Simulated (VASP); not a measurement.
# LiCl (Fm-3m) in VASP: a series of runs

Runs on LiCl. Level: LDA. Tasks: single point.

All numbers are computed with VASP 6.6.1; they aren't measurements. Logs are shortened: lines on timing, memory, paths and dates and some standing lists are left out, and cuts for length are marked.

## (1) The cell of the first run

The structure is cubic, space group Fm-3m (No. 225). The conventional cell has a = 4.631 Å, b = 4.631 Å, c = 4.631 Å, α = 90.00°, β = 90.00°, γ = 90.00°. Within 3.1 Å of Li (site symmetry m-3m) lie 6 Cl at 2.32 Å. Cl (site symmetry m-3m) has 6 Li at 2.32 Å within 3.1 Å.

## (2) Single point, LDA

Input file INCAR:

```
ALGO = Normal ; EDIFF = 1E-6
ENCUT = 750 ; GGA_COMPAT = False
ISIF = 2 ; ISMEAR = 0
LASPH = True ; LCHARG = False
LREAL = False ; LWAVE = False
NBANDS = 12 ; NELM = 120
PREC = Accurate ; SIGMA = 0.01
```

Input file KPOINTS:

```
k-points
0
Gamma
  8 8 8
```

Input file POSCAR:

```
LiCl
1.0
    0.0000000000      2.3153000000      2.3153000000
    2.3153000000      0.0000000000      2.3153000000
    2.3153000000      2.3153000000      0.0000000000
Li Cl
1 1
Direct
    0.0000000000      0.0000000000      0.0000000000
    0.5000000000      0.5000000000      0.5000000000
```

Potentials or basis: VASP PAW LDA potentials, release 64 (Li_sv, Cl).

On the command line:

```bash
$ cat potpaw_LDA.64/Li_sv/POTCAR potpaw_LDA.64/Cl/POTCAR > POTCAR
$ mpirun -np 1 vasp_std > vasp.out
```

OUTCAR:

```text
EDIFF = 1E-6
   ENCUT = 750
   ISIF = 2
   ISMEAR = 0
   LASPH = True
   LREAL = False
   NELM = 120
   PREC = Accurate

 ion  position               nearest neighbor table
   1  0.000  0.000  0.000-   2 2.32   2 2.32   2 2.32   2 2.32   2 2.32   2 2.32
   2  0.500  0.500  0.500-   1 2.32   1 2.32   1 2.32   1 2.32   1 2.32   1 2.32

  LATTYP: Found a face centered cubic cell.
 ALAT       =     4.6306000000

  Lattice vectors:

 A1 = (   0.0000000000,   2.3153000000,   2.3153000000)
 A2 = (   2.3153000000,   0.0000000000,   2.3153000000)
 A3 = (   2.3153000000,   2.3153000000,   0.0000000000)

Analysis of symmetry for initial positions (statically):
=====================================================================
 Subroutine PRICEL returns:
 Original cell was already a primitive cell.

 Routine SETGRP: Setting up the symmetry group for a
 face centered cubic supercell.

 Subroutine GETGRP returns: Found 48 space group operations
 (whereof 48 operations were pure point group operations)
 out of a pool of 48 trial point group operations.

The static configuration has the point symmetry O_h .

Analysis of symmetry for dynamics (positions and initial velocities):
=====================================================================
 Subroutine PRICEL returns:
 Original cell was already a primitive cell.

 Routine SETGRP: Setting up the symmetry group for a
 face centered cubic supercell.

 Subroutine GETGRP returns: Found 48 space group operations
 (whereof 48 operations were pure point group operations)
 out of a pool of 48 trial point group operations.

The dynamic configuration has the point symmetry O_h .

 Subroutine INISYM returns: Found 48 space group operations
 (whereof 48 operations are pure point group operations),
 and found     1 'primitive' translations

----------------------------------------------------------------------------------------

                                     Primitive cell

  volume of cell :      24.8229

  direct lattice vectors                    reciprocal lattice vectors
     0.000000000  2.315300000  2.315300000    -0.215954736  0.215954736  0.215954736
     2.315300000  0.000000000  2.315300000     0.215954736 -0.215954736  0.215954736
     2.315300000  2.315300000  0.000000000     0.215954736  0.215954736 -0.215954736

  length of vectors
     3.274328661  3.274328661  3.274328661     0.374044575  0.374044575  0.374044575

  position of ions in fractional coordinates (direct lattice)
     0.000000000  0.000000000  0.000000000
     0.500000000  0.500000000  0.500000000

  ion indices of the primitive-cell ions
   primitive index   ion index
                 1           1
                 2           2

----------------------------------------------------------------------------------------

 KPOINTS: k-points

Automatic generation of k-mesh.
 Grid dimensions read from file:
 generate k-points for:    8    8    8

 Generating k-lattice:

  Cartesian coordinates                     Fractional coordinates (reciprocal lattice)
    -0.026994342  0.026994342  0.026994342     0.125000000  0.000000000  0.000000000
     0.026994342 -0.026994342  0.026994342     0.000000000  0.125000000  0.000000000
     0.026994342  0.026994342 -0.026994342     0.000000000  0.000000000  0.125000000

  Length of vectors
     0.046755572  0.046755572  0.046755572

  Shift w.r.t. Gamma in fractional coordinates (k-lattice)
     0.000000000  0.000000000  0.000000000

 Subroutine IBZKPT returns following result:
 ===========================================

 Found     29 irreducible k-points:

 Following reciprocal coordinates:
            Coordinates               Weight
  0.000000  0.000000  0.000000      1.000000
  0.125000  0.000000  0.000000      8.000000
  0.250000  0.000000  0.000000      8.000000
  0.375000  0.000000  0.000000      8.000000
  0.500000  0.000000  0.000000      4.000000
  0.125000  0.125000  0.000000      6.000000
[... 16 lines left out ...]
  0.500000  0.250000  0.125000     48.000000
 -0.375000  0.250000  0.125000     24.000000
 [... further k-points ...]
   k-points           NKPTS =     29   k-points in BZ     NKDIM =     29   number of bands    NBANDS=     12
   number of dos      NEDOS =    301   number of ions     NIONS =      2
   total plane-waves  NPLWV =  27000
   dimension x,y,z NGX =    30 NGY =   30 NGZ =   30
   dimension x,y,z NGXF=    60 NGYF=   60 NGZF=   60
   ions per type =               1   1
   NGX,Y,Z   is equivalent  to a cutoff of  15.23, 15.23, 15.23 a.u.
   NGXF,Y,Z  is equivalent  to a cutoff of  30.46, 30.46, 30.46 a.u.
 SYSTEM =  unknown system
   PREC   = accura    normal or accurate (medium, high low for compatibility)
   ISTART =      0    job   : 0-new  1-cont  2-samecut
   ICHARG =      2    charge: 1-file 2-atom 10-const
   ISPIN  =      1    spin polarized calculation?
   LNONCOLLINEAR =      F non collinear calculations
   LSORBIT =      F    spin-orbit coupling
   LASPH  =      T    aspherical Exc in radial PAW
   ENCUT  =  750.0 eV  55.12 Ry    7.42 a.u.   7.31  7.31  7.31*2*pi/ulx,y,z
   NELM   =    120;   NELMIN=  2; NELMDL= -5     # of ELM steps
   EDIFF  = 0.1E-05   stopping-criterion for ELM
   LREAL  =      F    real-space projection
   EDIFFG = 0.1E-04   stopping-criterion for IOM
   NSW    =      0    number of steps for IOM
   IBRION =     -1    ionic relax: 0-MD 1-quasi-New 2-CG
   NFREE  =      0    steps in history (QN), initial steepest desc. (CG)
   ISIF   =      2    stress and relaxation
   ISYM   =      2    0-nonsym 1-usesym 2-fastsym
   POTIM  = 0.5000    time-step for ionic-motion
   TEBEG  =    0.0;   TEEND  =   0.0 temperature during run
   PSTRESS=    0.0 pullay stress
   NELECT =      10.0000    total number of electrons
   NUPDOWN=      -1.0000    fix difference up-down
   EMIN   =  10.00;   EMAX   =-10.00  energy-range for DOS
   EFERMI =   0.00;   METHOD = LEGACY
   ISMEAR =     0;   SIGMA  =   0.01  broadening in eV -4-tet -1-fermi 0-gaus
   EFERMI_NEDOS =   21; number of points for ismear=-14 and -15
   IALGO  =     38    algorithm
   IMIX   =      4    mixing-type and parameters
     AMIX     =   0.40;   BMIX     =  1.00
     AMIX_MAG =   1.60;   BMIX_MAG =  1.00
  volume/ion in A,a.u.               =      12.41        83.76
  Fermi-wavevector in a.u.,A,eV,Ry     =   1.209087  2.284843 19.890240  1.461891
  Thomas-Fermi vector in A             =   2.344675
   LORBIT       =      0    0 simple, 1 ext, 2 COOP (PROOUT), +10 PAW based schemes
   GGA     = CA    functional components
   LHFCALC =     F    Hartree Fock is set to
   AEXX    =    0.0000 exact exchange contribution
   IVDW    =     0    specifies the selected vdW correction
   LEPSILON=     F    determine dielectric tensor
   LRPA    =     F    only Hartree local field effects (RPA)
 non-spin polarized calculation
 Gauss-broadening in eV      SIGMA  =   0.01
  energy-cutoff  :      750.00
  volume of cell :       24.82
 maximum number of plane-waves:      1174
 NGX is ok and might be reduce to    30

 number of electron      10.0000000 magnetization

 Free energy of the ion-electron system (eV)
  ---------------------------------------------------
  ext. energy  EPLUGINS =         0.00000000
  ---------------------------------------------------
  free energy    TOTEN  =        -7.89367229 eV

  energy without entropy =       -7.89367229  energy(sigma->0) =       -7.89367229

 E-fermi :   3.4494     XC(G=0): -10.5263

 val. band max:        3.2909415515   @ k =   0.0000   0.0000   0.0000
 cond. band min:       9.9889148764   @ k =   0.5000   0.0000   0.0000
 fundamental gap:      6.6979733249
 Fermi energy:         3.4493643968

 k-point     1 :       0.0000    0.0000    0.0000
  band No.  band energies     occupation
      1     -38.9777      2.00000
      2     -11.4312      2.00000
      3       3.2909      2.00000
      4       3.2909      2.00000
      5       3.2909      2.00000
      6      11.5464      0.00000
      7      15.1544      0.00000
      8      15.1544      0.00000
      9      15.1544      0.00000
     10      18.6079      0.00000
     11      18.6079      0.00000
     12      19.1618      0.00000

 k-point     2 :       0.1250    0.0000    0.0000
  band No.  band energies     occupation
      1     -38.9755      2.00000
      2     -11.2959      2.00000
      3       2.4914      2.00000
      4       3.2190      2.00000
      5       3.2190      2.00000
      6      11.8759      0.00000
      7      14.5770      0.00000
      8      15.2096      0.00000
      9      15.2096      0.00000
     10      16.8273      0.00000
     11      16.8273      0.00000
     12      19.6990      0.00000

 k-point     3 :       0.2500    0.0000    0.0000
  band No.  band energies     occupation
      1     -38.9701      2.00000
      2     -10.9375      2.00000
      3       0.8746      2.00000
      4       3.0602      2.00000
      5       3.0602      2.00000
      6      11.2138      0.00000
      7      13.9377      0.00000
      8      13.9377      0.00000
      9      15.7396      0.00000
     10      17.7689      0.00000
     11      17.7689      0.00000
     12      20.5481      0.00000
[... 286 lines left out ...]
 k-point    23 :       0.5000    0.2500    0.1250
  band No.  band energies     occupation
      1     -38.9620      2.00000
      2     -10.2423      2.00000
      3      -0.3372      2.00000
      4       1.1933      2.00000
      5       2.4396      2.00000
      6      12.0858      0.00000
      7      12.7269      0.00000
      8      13.9969      0.00000
      9      16.1350      0.00000
     10      19.0938      0.00000
     11      22.5977      0.00000
     12      23.1980      0.00000

 k-point    24 :      -0.3750    0.2500    0.1250
  band No.  band energies     occupation
      1     -38.9602      2.00000
      2     -10.0654      2.00000
      3      -0.7686      2.00000
      4       1.0535      2.00000
      5       2.2944      2.00000
      6      11.7683      0.00000
      7      12.7253      0.00000
      8      14.2337      0.00000
      9      16.7902      0.00000
     10      20.0705      0.00000
     11      21.5634      0.00000
     12      23.5024      0.00000

 [... further k-points ...]

------------------------ aborting loop because EDIFF is reached ----------------------------------------

  FORCE on cell =-STRESS in cart. coord.  units (eV):
  Direction    XX          YY          ZZ          XY          YZ          ZX
  --------------------------------------------------------------------------------------
  -------------------------------------------------------------------------------------
  Total        2.0672902      2.0672902      2.0672902      0.0000000      0.0000000      0.0000000
  in kB      133.4320672    133.4320672    133.4320672      0.0000000      0.0000000      0.0000000
  external PRESSURE =     133.4320672 kB  Pullay stress =       0.0000000 kB

 VOLUME and BASIS-vectors are now :
 -----------------------------------------------------------------------------
  energy-cutoff  :      750.00
  volume of cell :       24.82
      direct lattice vectors                 reciprocal lattice vectors
     0.000000000  2.315300000  2.315300000    -0.215954736  0.215954736  0.215954736
     2.315300000  0.000000000  2.315300000     0.215954736 -0.215954736  0.215954736
     2.315300000  2.315300000  0.000000000     0.215954736  0.215954736 -0.215954736

 POSITION                                       TOTAL-FORCE (eV/Angst)
 -----------------------------------------------------------------------------------
      0.00000      0.00000      0.00000         0.000000     -0.000000      0.000000
      2.31530      2.31530      2.31530        -0.000000      0.000000     -0.000000
 -----------------------------------------------------------------------------------
    total drift:                               -0.000000     -0.000000      0.000000

  FREE ENERGIE OF THE ION-ELECTRON SYSTEM (eV)
  ---------------------------------------------------
  free  energy   TOTEN  =        -7.8936722879 eV

  energy  without entropy=       -7.8936722879  energy(sigma->0) =       -7.89367229
```

It took 12 s on 1 thread of Intel Xeon 8481C, shared host; peak memory 0.14 GiB.

Results:

* Free energy: -7.8937 eV
* Pressure: 13.3 GPa
* Band gap on the k mesh: 6.70 eV (least direct gap 7.12 eV)

Levels at points of the mesh, in eV from the valence-band top:
```
           k point  band 1  band 2  band 3  band 4  band 5  band 6  band 7  band 8  band 9  band 10
(0.00, 0.00, 0.00)  -42.27  -14.72    0.00    0.00    0.00    8.26   11.86   11.86   11.86    15.32
(0.50, 0.00, 0.00)  -42.25  -13.62   -4.38   -0.42   -0.42    6.70    9.14    9.14   16.18    18.48
(0.50, 0.50, 0.00)  -42.25  -13.03   -4.73   -1.87   -1.87    7.32    8.30   15.08   16.23    16.23
```

Caveat: the cell stands under pressure. A k mesh can miss the band edges.

## (3) Single point, LDA

This run uses another cell than the first one, of 16.78 Å³/atom.

Input file INCAR:

```
SYSTEM = LiCl
PREC = Accurate
ENCUT = 750
EDIFF = 1E-6
ISMEAR = 0
SIGMA = 0.01
LREAL = .False.
LASPH = .True.
NELM = 120
ALGO = Normal
ISIF = 2
LWAVE = .False.
LCHARG = .True.
LELF = .True.
LVHAR = .True.
NBANDS = 12
GGA_COMPAT = .False.
```

Input file KPOINTS:

```
Automatic mesh
0
Gamma
  8 8 8
  0 0 0
```

Input file POSCAR:

```
LiCl
1.0
    0.0000000000      2.5603000000      2.5603000000
    2.5603000000      0.0000000000      2.5603000000
    2.5603000000      2.5603000000      0.0000000000
Li Cl
1 1
Direct
    0.0000000000      0.0000000000      0.0000000000
    0.5000000000      0.5000000000      0.5000000000
```

Potentials or basis: VASP PAW LDA potentials, release 64 (Li_sv, Cl).

On the command line:

```bash
$ cat potpaw_LDA.64/Li_sv/POTCAR potpaw_LDA.64/Cl/POTCAR > POTCAR
$ mpirun -np 1 vasp_std > vasp.out
```

OUTCAR:

```text
SYSTEM = LiCl
   PREC = Accurate
   ENCUT = 750
   EDIFF = 1E-6
   ISMEAR = 0
   LREAL = .False.
   LASPH = .True.
   NELM = 120
   ISIF = 2

 ion  position               nearest neighbor table
   1  0.000  0.000  0.000-   2 2.56   2 2.56   2 2.56   2 2.56   2 2.56   2 2.56
   2  0.500  0.500  0.500-   1 2.56   1 2.56   1 2.56   1 2.56   1 2.56   1 2.56

  LATTYP: Found a face centered cubic cell.
 ALAT       =     5.1206000000

  Lattice vectors:

 A1 = (   0.0000000000,   2.5603000000,   2.5603000000)
 A2 = (   2.5603000000,   0.0000000000,   2.5603000000)
 A3 = (   2.5603000000,   2.5603000000,   0.0000000000)

[... 544 lines left out ...]

  FORCE on cell =-STRESS in cart. coord.  units (eV):
  Direction    XX          YY          ZZ          XY          YZ          ZX
  --------------------------------------------------------------------------------------
  -------------------------------------------------------------------------------------
  Total       -0.6625868     -0.6625868     -0.6625868      0.0000000     -0.0000000      0.0000000
  in kB      -31.6264761    -31.6264761    -31.6264761      0.0000000     -0.0000000      0.0000000
  external PRESSURE =     -31.6264761 kB  Pullay stress =       0.0000000 kB

 VOLUME and BASIS-vectors are now :
 -----------------------------------------------------------------------------
  energy-cutoff  :      750.00
  volume of cell :       33.57
      direct lattice vectors                 reciprocal lattice vectors
     0.000000000  2.560300000  2.560300000    -0.195289614  0.195289614  0.195289614
     2.560300000  0.000000000  2.560300000     0.195289614 -0.195289614  0.195289614
     2.560300000  2.560300000  0.000000000     0.195289614  0.195289614 -0.195289614

 POSITION                                       TOTAL-FORCE (eV/Angst)
 -----------------------------------------------------------------------------------
      0.00000      0.00000      0.00000         0.000000      0.000000     -0.000000
      2.56030      2.56030      2.56030         0.000000      0.000000      0.000000
 -----------------------------------------------------------------------------------
    total drift:                               -0.000000     -0.000000      0.000000

  FREE ENERGIE OF THE ION-ELECTRON SYSTEM (eV)
  ---------------------------------------------------
  free  energy   TOTEN  =        -8.0630678448 eV

  energy  without entropy=       -8.0630678448  energy(sigma->0) =       -8.06306784
```

Wall time 10 s (1 thread of Intel Xeon 8481C, shared host); peak memory 0.15 GiB.

What came out:

```yaml
Free_energy: -8.0631 eV
Pressure: -3.2 GPa
Band_gap_on_the_k_mesh: 6.03 eV
```

Caveat: the cell stands under tension. A k mesh can miss the band edges.
